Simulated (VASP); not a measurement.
Crystal: SnO.

```xyz
4
Lattice="3.8625 0.0000 0.0000 0.0000 3.8625 0.0000 0.0000 0.0000 4.6819" Properties=species:S:1:pos:R:3 pbc="T T T"
Sn    0.0000    1.9312    1.1349
Sn    1.9312    0.0000    3.5470
O     0.0000    0.0000    0.0000
O     1.9312    1.9312    0.0000
```

Base run:

```yaml
Program: VASP 6.6.1
Functional: PBEsol
Potentials_or_basis: VASP PAW PBE potentials, release 64 (Sn_d, O)
Cutoff: 600 eV
k_mesh: 15 × 15 × 12
Occupations: gaussian, width 0.15 eV
Spin: no spin polarisation
```

Its results: band gap on the k mesh 0.16 eV (least direct gap 1.80 eV); pressure -1.6 GPa; largest force 0.012 eV/Å.

Task: The run is repeated on the same cell with these changes: cutoff from 600 eV to 520 eV; k mesh from 15 × 15 × 12 to 12 × 12 × 10. What comes out?

Result: Band gap on the k mesh 0.10 eV (least direct gap 1.77 eV); pressure -1.6 GPa; largest force 0.014 eV/Å.

Caveats: semilocal functionals underestimate gaps, and a narrow one can read as zero; the PAW data sets were made with another functional, which shifts forces and pressure a little; spin-orbit coupling is left out, which moves the levels of the heavy elements.

A k mesh can miss the band edges.

Timing: of two timed runs behind this (PBEsol single point; inputs of 4 atoms), the shorter took 3.9 min of wall time and the longer 4.2 min, on one MPI rank of AMD EPYC 9R45 (Zen 5) or Intel Xeon 8481C. Launch command: `mpirun -np 1 vasp_std > vasp.out`. The hosts were shared with other jobs.
